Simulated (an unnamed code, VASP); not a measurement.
# Au in VASP and in the unnamed code

The input POSCAR:

```
Au
1.0
    2.8999984104      0.0000000000      0.0000000000
   -1.4499992052      2.5114722944      0.0000000000
    0.0000000000      0.0000000000      4.8800000000
Au
2
Direct
    0.3333333333      0.6666666667      0.7295081967
    0.6666666667      0.3333333333      0.2500000000
```

File INCAR.step1:

```
SYSTEM = Au
PREC = Accurate ; ENCUT = 550
ISMEAR = 0 ; SIGMA = 0.15
LREAL = .FALSE. ; LASPH = .TRUE.
NELM = 120 ; NBANDS = 18
GGA = PE ; ALGO = Normal
EDIFF = 1E-5 ; LWAVE = .TRUE.
LCHARG = .FALSE. ; GGA_COMPAT = .FALSE.
```

The input INCAR.step2:

```
SYSTEM = Au
PREC = Accurate ; ENCUT = 550
EDIFF = 1E-6 ; ISMEAR = 0
SIGMA = 0.15 ; LREAL = .FALSE.
LASPH = .TRUE. ; NELM = 120
ALGO = Normal ; ISIF = 2
LWAVE = .FALSE. ; LCHARG = .TRUE.
METAGGA = R2SCAN ; LMIXTAU = .TRUE.
LELF = .TRUE. ; LVHAR = .TRUE.
NBANDS = 18 ; ISTART = 1
GGA_COMPAT = .FALSE.
```

File KPOINTS:

```
regular mesh
0
G
  18 18 10
  0 0 0
```

Input for the unnamed code:

```yaml
crystal:
  lattice:
    - [2.8999984104, 0.0, 0.0]
    - [-1.4499992052, 2.5114722944, 0.0]
    - [0.0, 0.0, 4.88]
  atoms:
    - { symbol: Au, position: [0.3333333333, 0.6666666667, 0.7295081967] }
    - { symbol: Au, position: [0.6666666667, 0.3333333333, 0.25] }
basis:
  ecutwfc: 500
kpoints:
  mp_grid: { grid: [18, 18, 10] }
hamiltonian:
  xc: r2scan
scf:
  occupations: { method: gaussian, width: 0.15 }
output:
  forces: true
  stress: true
  eigenvalues: true
```

Alike in both runs: task single point; functional r2SCAN; k mesh 18 × 18 × 10; occupations gaussian, width 0.15 eV; no spin polarisation.

|  | VASP | unnamed code |
| --- | --- | --- |
| version | VASP 6.6.1 | unnamed code |
| potentials or method | VASP PAW PBE potentials, release 64 (Au) | scalar-relativistic, plane waves, PAW |
| plane-wave cutoff (eV) | 550 | 500 |
| valence electrons in the cell | 22 | 38 |

VASP gave:

- gap on the k mesh at the Fermi level (eV): none
- pressure (GPa): -0.4
- traceless stress, the component that is largest in VASP (GPa): 0.44
- rms of the force components (eV/Å): 0.366

Which values does the unnamed code return?

gap on the k mesh at the Fermi level (eV): none; pressure (GPa): -0.7; traceless stress, the component that is largest in VASP (GPa): 0.47; rms of the force components (eV/Å): 0.361.

VASP's potentials were made for PBE, not for r2SCAN. Atom by atom the forces differ by 0.005 eV/Å (rms over components). A gap of «none» marks a metal or a gap that the smearing closes. VASP's potentials hold 22 valence electrons a cell and the unnamed code's 38, so a difference there can come from the potentials and not from the codes.

Spin-orbit coupling is off throughout.

Run times:

|  | VASP | unnamed code |
| --- | --- | --- |
| wall time | not given | 10 s |
| run on | 1 core | 1 thread |
| processor | Intel Xeon Platinum 8488C (Sapphire Rapids) | AMD EPYC 9R45 (Zen 5) |
| launch command | `mpirun -np 1 vasp_std > vasp.out` | `dft run input.yaml --threads 1 --pin off --max-ram 2560MiB --backend cpu --events-out ev --progress --plain --runs-dir out` |

Each time is that of a single run on a shared host, so it is rough. A time includes anything else that the run computed. The unnamed code was a development build. These times show the scale of the cost.
